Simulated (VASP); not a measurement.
# Ni (Fm-3m) in VASP: further runs

Ni is run at these levels: LDA; tasks: single point.

All numbers are computed with VASP 6.6.1; they aren't measurements. Logs are shortened: lines on timing, memory, paths and dates and some standing lists are left out, and cuts for length are marked.

## Step 1: The cell of the first run

It takes space group Fm-3m (No. 225, cubic). Conventional cell: a = 3.205 Å, b = 3.205 Å, c = 3.205 Å, α = 90.00°, β = 90.00°, γ = 90.00°. Ni (site symmetry m-3m) has 12 Ni at 2.27 Å within 3.0 Å.

## Step 2: Single point, LDA

The input, INCAR:

```
  PREC = Accurate
  ENCUT = 520
  EDIFF = 1E-6
  ISMEAR = 0
  SIGMA = 0.15
  LREAL = False
  LASPH = True
  NELM = 80
  ALGO = Normal
  ISIF = 2
  LWAVE = False
  LCHARG = True
  GGA = CA
  LELF = True
  LVHAR = True
  NBANDS = 11
```

The input, KPOINTS:

```
Automatic mesh
0
Gamma
  24 24 24
```

The input, POSCAR:

```
Ni
1.0
    0.0000000000      1.6024052366      1.6024052366
    1.6024052366      0.0000000000      1.6024052366
    1.6024052366      1.6024052366      0.0000000000
Ni
1
Direct
    0.0000000000      0.0000000000      0.0000000000
```

Potentials or basis: VASP PAW LDA potentials, release 64 (Ni).

The run is started by

```sh
$ cat potpaw_LDA.64/Ni/POTCAR > POTCAR
$ mpirun -np 1 vasp_std > vasp.out
```

OUTCAR:

```text
PREC = Accurate
   ENCUT = 520
   EDIFF = 1E-6
   ISMEAR = 0
   LREAL = False
   LASPH = True
   NELM = 80
   ISIF = 2
   GGA = CA

 ion  position               nearest neighbor table
   1  0.000  0.000  0.000-

  LATTYP: Found a face centered cubic cell.
 ALAT       =     3.2048104732

  Lattice vectors:

 A1 = (   0.0000000000,   1.6024052366,   1.6024052366)
 A2 = (   1.6024052366,   0.0000000000,   1.6024052366)
 A3 = (   1.6024052366,   1.6024052366,   0.0000000000)

Analysis of symmetry for initial positions (statically):
=====================================================================
 Subroutine PRICEL returns:
 Original cell was already a primitive cell.

 Routine SETGRP: Setting up the symmetry group for a
 face centered cubic supercell.

 Subroutine GETGRP returns: Found 48 space group operations
 (whereof 48 operations were pure point group operations)
 out of a pool of 48 trial point group operations.

The static configuration has the point symmetry O_h .

Analysis of symmetry for dynamics (positions and initial velocities):
=====================================================================
 Subroutine PRICEL returns:
 Original cell was already a primitive cell.

 Routine SETGRP: Setting up the symmetry group for a
 face centered cubic supercell.

 Subroutine GETGRP returns: Found 48 space group operations
 (whereof 48 operations were pure point group operations)
 out of a pool of 48 trial point group operations.

The dynamic configuration has the point symmetry O_h .

 Subroutine INISYM returns: Found 48 space group operations
 (whereof 48 operations are pure point group operations),
 and found     1 'primitive' translations

----------------------------------------------------------------------------------------

                                     Primitive cell

  volume of cell :       8.2290

  direct lattice vectors                    reciprocal lattice vectors
     0.000000000  1.602405237  1.602405237    -0.312030932  0.312030932  0.312030932
     1.602405237  0.000000000  1.602405237     0.312030932 -0.312030932  0.312030932
     1.602405237  1.602405237  0.000000000     0.312030932  0.312030932 -0.312030932

  length of vectors
     2.266143218  2.266143218  2.266143218     0.540453428  0.540453428  0.540453428

  position of ions in fractional coordinates (direct lattice)
     0.000000000  0.000000000  0.000000000

  ion indices of the primitive-cell ions
   primitive index   ion index
[... 74 lines left out ...]
   LREAL  =      F    real-space projection
   EDIFFG = 0.1E-04   stopping-criterion for IOM
   NSW    =      0    number of steps for IOM
   IBRION =     -1    ionic relax: 0-MD 1-quasi-New 2-CG
   NFREE  =      0    steps in history (QN), initial steepest desc. (CG)
   ISIF   =      2    stress and relaxation
   ISYM   =      2    0-nonsym 1-usesym 2-fastsym
   POTIM  = 0.5000    time-step for ionic-motion
   TEBEG  =    0.0;   TEEND  =   0.0 temperature during run
   PSTRESS=    0.0 pullay stress
   NELECT =      10.0000    total number of electrons
   NUPDOWN=      -1.0000    fix difference up-down
   EMIN   =  10.00;   EMAX   =-10.00  energy-range for DOS
   EFERMI =   0.00;   METHOD = LEGACY
   ISMEAR =     0;   SIGMA  =   0.15  broadening in eV -4-tet -1-fermi 0-gaus
   EFERMI_NEDOS =   21; number of points for ismear=-14 and -15
   IALGO  =     38    algorithm
   IMIX   =      4    mixing-type and parameters
     AMIX     =   0.40;   BMIX     =  1.00
     AMIX_MAG =   1.60;   BMIX_MAG =  1.00
  volume/ion in A,a.u.               =       8.23        55.53
  Fermi-wavevector in a.u.,A,eV,Ry     =   1.746998  3.301348 41.525022  3.052003
  Thomas-Fermi vector in A             =   2.818384
   LORBIT       =      0    0 simple, 1 ext, 2 COOP (PROOUT), +10 PAW based schemes
   GGA     = CA    functional components
   LHFCALC =     F    Hartree Fock is set to
   AEXX    =    0.0000 exact exchange contribution
   IVDW    =     0    specifies the selected vdW correction
   LEPSILON=     F    determine dielectric tensor
   LRPA    =     F    only Hartree local field effects (RPA)
 non-spin polarized calculation
 Gauss-broadening in eV      SIGMA  =   0.15
  energy-cutoff  :      520.00
  volume of cell :        8.23
 maximum number of plane-waves:       230
 NGX is ok and might be reduce to    18
   NGX =  9   NGY =  9   NGZ =  9

 number of electron      10.0000004 magnetization

 Free energy of the ion-electron system (eV)
  ---------------------------------------------------
  ext. energy  EPLUGINS =         0.00000000
  ---------------------------------------------------
  free energy    TOTEN  =        -6.19924653 eV

  energy without entropy =       -6.16955743  energy(sigma->0) =       -6.18440198

 E-fermi :  13.5827     XC(G=0): -15.3490

 val. band max:       13.5798143905   @ k =   0.5000   0.2083   0.0417
 cond. band min:      13.5844183877   @ k =  -0.4583   0.2500   0.0417
 fundamental gap:      0.0046039972
 Fermi energy:        13.5827357887

 k-point     1 :       0.0000    0.0000    0.0000
  band No.  band energies     occupation
      1       2.6121      2.00000
      2      10.7424      2.00000
      3      10.7424      2.00000
      4      10.7424      2.00000
      5      12.4555      2.00000
      6      12.4555      2.00000
      7      39.6912      0.00000
      8      45.7856      0.00000
      9      45.7856      0.00000
     10      45.7856      0.00000
     11      50.3632      0.00000
[... 309 lines left out ...]
 k-point    24 :       0.4583    0.0417    0.0000
  band No.  band energies     occupation
      1       7.2555      2.00000
      2      10.6412      2.00000
      3      10.7430      2.00000
      4      12.1149      2.00000
      5      13.5496      1.24503
      6      13.8541      0.01051
      7      22.7068      0.00000
      8      38.0204      0.00000
      9      42.4171      0.00000
     10      43.3133      0.00000
     11      47.1050      0.00000

 [... further k-points ...]
[... 5 lines left out ...]
  --------------------------------------------------------------------------------------
  -------------------------------------------------------------------------------------
  Total        4.0741674      4.0741674      4.0741674      0.0000000      0.0000000     -0.0000000
  in kB      793.2359496    793.2359496    793.2359496      0.0000000      0.0000000     -0.0000000
  external PRESSURE =     793.2359496 kB  Pullay stress =       0.0000000 kB

 VOLUME and BASIS-vectors are now :
 -----------------------------------------------------------------------------
  energy-cutoff  :      520.00
  volume of cell :        8.23
      direct lattice vectors                 reciprocal lattice vectors
     0.000000000  1.602405237  1.602405237    -0.312030932  0.312030932  0.312030932
     1.602405237  0.000000000  1.602405237     0.312030932 -0.312030932  0.312030932
     1.602405237  1.602405237  0.000000000     0.312030932  0.312030932 -0.312030932

 POSITION                                       TOTAL-FORCE (eV/Angst)
 -----------------------------------------------------------------------------------
      0.00000      0.00000      0.00000        -0.000000     -0.000000     -0.000000
 -----------------------------------------------------------------------------------
    total drift:                                0.000000     -0.000000     -0.000000

  FREE ENERGIE OF THE ION-ELECTRON SYSTEM (eV)
  ---------------------------------------------------
  free  energy   TOTEN  =        -6.1992465279 eV

  energy  without entropy=       -6.1695574272  energy(sigma->0) =       -6.18440198
```

OSZICAR:

```text
N       E                     dE             d eps       ncg     rms          rms(c)
DAV:   1     0.276116148576E+02    0.27612E+02   -0.49496E+03  9512   0.135E+03
DAV:   2    -0.634844598890E+01   -0.33960E+02   -0.32140E+02  9461   0.181E+02
DAV:   3    -0.724854678559E+01   -0.90010E+00   -0.88954E+00 10197   0.332E+01
DAV:   4    -0.725498676115E+01   -0.64400E-02   -0.64384E-02 10192   0.253E+00
DAV:   5    -0.725509735777E+01   -0.11060E-03   -0.11060E-03 10518   0.311E-01    0.144E+01
DAV:   6    -0.637228285115E+01    0.88281E+00   -0.91781E+00 11353   0.471E+01    0.514E+00
DAV:   7    -0.623313131852E+01    0.13915E+00   -0.92008E-01 10958   0.147E+01    0.331E+00
DAV:   8    -0.620036530074E+01    0.32766E-01   -0.35860E-02 13138   0.182E+00    0.526E-01
DAV:   9    -0.619922443640E+01    0.11409E-02   -0.62236E-04 12422   0.249E-01    0.406E-02
DAV:  10    -0.619924783287E+01   -0.23396E-04   -0.38335E-05 13000   0.541E-02    0.254E-02
DAV:  11    -0.619924653791E+01    0.12950E-05   -0.92182E-07  6844   0.101E-02    0.260E-03
DAV:  12    -0.619924652792E+01    0.99885E-08   -0.68769E-08  5083   0.257E-03
   1 F= -.61992465E+01 E0= -.61844020E+01  d E =-.296891E-01
```

stdout:

```text
POSCAR found type information on POSCAR Ni
 POSCAR found :  1 types and       1 ions
 scaLAPACK will be used
 LDA part: xc-table for (Slater(with rela. corr.)+CA(PZ))
 , standard interpolation
 POSCAR, INCAR and KPOINTS ok, starting setup
 FFT: planning ... GRIDC
 FFT: planning ... GRID_SOFT
 FFT: planning ... GRID
 WAVECAR not read
 entering main loop
```

Wall time 31 s (1 thread of Intel Xeon Platinum 8259CL at 2.50GHz (Skylake/Cascade Lake), shared host); peak memory 0.15 GiB.

What came out:

```
Free energy            : -6.1992 eV
Pressure               : 79.3 GPa
Band gap on the k mesh : zero (band 5 reaches 13.85 eV, above the bottom of band 6 at 12.38 eV)
```

Levels at points of the mesh, in eV from the Fermi level:
```
           k point  band 3  band 4  band 5  band 6  band 7  band 8
(0.00, 0.00, 0.00)   -2.84   -2.84   -1.13   -1.13   26.11   32.20
(0.50, 0.00, 0.00)   -2.91   -0.66   -0.01   -0.01    8.35   24.50
(0.50, 0.50, 0.00)   -0.01    0.27    0.27    2.83   12.34   17.71
```

Caveat: the run has no spin polarisation. Spin polarisation is off, so any magnetic state and its effect on volume and gap are missing.

## Step 3: Single point, LDA

This run uses another cell than the first one, of 8.83 Å³/atom, 1.073 times its volume.

The input, INCAR:

```
SYSTEM = Ni
PREC = Accurate ; ENCUT = 520
EDIFF = 1E-6 ; ISMEAR = 0
SIGMA = 0.15 ; LREAL = .False.
LASPH = .True. ; NELM = 100
ALGO = Normal ; ISIF = 2
LWAVE = .False. ; LCHARG = .False.
NBANDS = 11
```

The input, KPOINTS:

```
regular mesh
0
Gamma
  24 24 24
  0 0 0
```

The input, POSCAR:

```
Ni
1.0
    0.0000000000      1.6405644498      1.6405644498
    1.6405644498      0.0000000000      1.6405644498
    1.6405644498      1.6405644498      0.0000000000
Ni
1
Direct
    0.0000000000      0.0000000000      0.0000000000
```

Potentials or basis: VASP PAW LDA potentials, release 64 (Ni).

The run is started by

```sh
$ cat potpaw_LDA.64/Ni/POTCAR > POTCAR
$ mpirun -np 1 vasp_std > vasp.out
```

OUTCAR:

```text
SYSTEM = Ni
   PREC = Accurate
   ENCUT = 520
   EDIFF = 1E-6
   ISMEAR = 0
   LREAL = .False.
   LASPH = .True.
   NELM = 100
   ISIF = 2

 ion  position               nearest neighbor table
   1  0.000  0.000  0.000-

  LATTYP: Found a face centered cubic cell.
 ALAT       =     3.2811288996

  Lattice vectors:

 A1 = (   0.0000000000,   1.6405644498,   1.6405644498)
 A2 = (   1.6405644498,   0.0000000000,   1.6405644498)
 A3 = (   1.6405644498,   1.6405644498,   0.0000000000)

Analysis of symmetry for initial positions (statically):
[... 508 lines left out ...]
      4      10.9503      2.00000
      5      12.2210      1.23500
      6      12.5199      0.01177
      7      20.7244      0.00000
      8      36.1628      0.00000
      9      39.7704      0.00000
     10      40.6220      0.00000
     11      44.3795      0.00000

 [... further k-points ...]
[... 5 lines left out ...]
  --------------------------------------------------------------------------------------
  -------------------------------------------------------------------------------------
  Total        2.3456492      2.3456492      2.3456492      0.0000000      0.0000000     -0.0000000
  in kB      425.5629027    425.5629027    425.5629027      0.0000000      0.0000000     -0.0000000
  external PRESSURE =     425.5629027 kB  Pullay stress =       0.0000000 kB

 VOLUME and BASIS-vectors are now :
 -----------------------------------------------------------------------------
  energy-cutoff  :      520.00
  volume of cell :        8.83
      direct lattice vectors                 reciprocal lattice vectors
     0.000000000  1.640564450  1.640564450    -0.304773153  0.304773153  0.304773153
     1.640564450  0.000000000  1.640564450     0.304773153 -0.304773153  0.304773153
     1.640564450  1.640564450  0.000000000     0.304773153  0.304773153 -0.304773153

 POSITION                                       TOTAL-FORCE (eV/Angst)
 -----------------------------------------------------------------------------------
      0.00000      0.00000      0.00000        -0.000000     -0.000000     -0.000000
 -----------------------------------------------------------------------------------
    total drift:                                0.000000     -0.000000     -0.000000

  FREE ENERGIE OF THE ION-ELECTRON SYSTEM (eV)
  ---------------------------------------------------
  free  energy   TOTEN  =        -6.4240725664 eV

  energy  without entropy=       -6.3918390054  energy(sigma->0) =       -6.40795579
```

stdout:

```text
POSCAR found type information on POSCAR Ni
 POSCAR found :  1 types and       1 ions
 scaLAPACK will be used
 LDA part: xc-table for (Slater(with rela. corr.)+CA(PZ))
 , standard interpolation
 POSCAR, INCAR and KPOINTS ok, starting setup
 FFT: planning ... GRIDC
 FFT: planning ... GRID_SOFT
 FFT: planning ... GRID
 WAVECAR not read
 entering main loop
```

It took 30 s on 1 thread of Intel Xeon Platinum 8259CL at 2.50GHz (Skylake/Cascade Lake), shared host; peak memory 0.15 GiB.

Results:

```yaml
Free_energy: -6.4241 eV
Pressure: 42.6 GPa
Band_gap_on_the_k_mesh: zero (band 5 reaches 12.49 eV, above the bottom of band 6 at 11.17 eV)
```

Levels at points of the mesh, in eV from the Fermi level:
```
           k point  band 3  band 4  band 5  band 6  band 7  band 8
(0.00, 0.00, 0.00)   -2.56   -2.56   -1.01   -1.01   25.59   31.08
(0.50, 0.00, 0.00)   -2.62   -0.51   -0.01   -0.01    7.71   24.00
(0.50, 0.50, 0.00)   -0.01    0.24    0.24    2.76   11.58   16.98
```

Caveat: the run has no spin polarisation. Spin polarisation is off, so any magnetic state and its effect on volume and gap are missing.
